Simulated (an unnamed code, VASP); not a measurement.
NaH: VASP beside the unnamed code

The input INCAR:

```
SYSTEM = NaH
  ALGO = Normal
  EDIFF = 1E-7
  EDIFFG = -0.04
  ENCUT = 500
  GGA = PE
  GGA_COMPAT = .False.
  IBRION = 2
  ISIF = 3
  ISMEAR = 0
  LASPH = .True.
  LCHARG = .False.
  LREAL = .False.
  LWAVE = .False.
  NELM = 120
  NELMIN = 4
  NSW = 90
  PREC = Accurate
  SIGMA = 0.1
```

KPOINTS

```
k-points
0
Gamma
  6 4 6
  0 0 0
```

File POSCAR:

```
NaH
1.0
    3.2714090700      0.0000000000      0.0000000000
    0.0000000000      4.4766882600      0.0000000000
    0.0000000000      0.0000000000      3.1204831000
Na H
2 2
Direct
    0.5000000000      0.5000000000      0.7073100100
    0.0000000000      0.0000000000      0.2926899900
    0.0000000000      0.5000000000      0.2150069700
    0.5000000000      0.0000000000      0.7849930300
```

Input for the unnamed code:

```yaml
crystal:
  lattice:
    - [3.27140907, 0.0, 0.0]
    - [0.0, 4.47668826, 0.0]
    - [0.0, 0.0, 3.1204831]
  atoms:
    - { symbol: Na, position: [0.5, 0.5, 0.70731001] }
    - { symbol: Na, position: [0.0, 0.0, 0.29268999] }
    - { symbol: H, position: [0.0, 0.5, 0.21500697] }
    - { symbol: H, position: [0.5, 0.0, 0.78499303] }
basis:
  ecutwfc: 420
kpoints:
  mp_grid: { grid: [6, 4, 6] }
hamiltonian:
  xc: pbe
scf:
  occupations: { method: gaussian, width: 0.1 }
  lower_state_search: "off"
output:
  forces: true
  stress: true
  eigenvalues: true
relax:
  adjacent_minimum: "off"
  f_tol: 0.04
  max_steps: 70
  cell: { stress_tol: 0.4 }
```

Change from the starting cell: species swapped into the CrN type (Pmmn, No. 59).

Alike in both runs: task relaxation of cell and atoms; functional PBE; k mesh 6 × 4 × 6; occupations gaussian, width 0.1 eV; no spin polarisation.

|  | VASP | unnamed code |
| --- | --- | --- |
| version | VASP 6.6.1 | unnamed code |
| potentials or method | VASP PAW PBE potentials, release 64 (Na_pv, H), cutoff 500 eV | scalar-relativistic, plane waves, PAW |
| valence electrons in the cell | 16 | 20 |

|  | VASP | unnamed code | unnamed code less VASP |
| --- | --- | --- | --- |
| gap on the k mesh at the Fermi level, each at its own relaxed structure (eV) | 3.75 | 3.77 | +0.024 |
| relaxed volume (Å³/atom) | 13.91 | 13.99 | +0.075 |
| relaxed length of the cell vector where the two differ most in proportion (Å) | 3.377 | 3.412 | +0.0345 |

VASP's potentials hold 16 valence electrons a cell and the unnamed code's 20, so a difference there can come from the potentials and not from the codes.

Noted on VASP's run: the volume moved by over 15 %.

How long it took:

- unnamed code: 9.8 s of wall time on 1 thread of an Arm Neoverse V1, started by `dft run input.yaml --threads 1 --pin off --max-ram 2048MiB --backend cpu --events-out ev --progress --plain --runs-dir out`.

Each run was timed once on a host shared with other jobs, which can slow it. The unnamed code's time covers its whole relaxation, of 5 steps. The unnamed code was a development build.
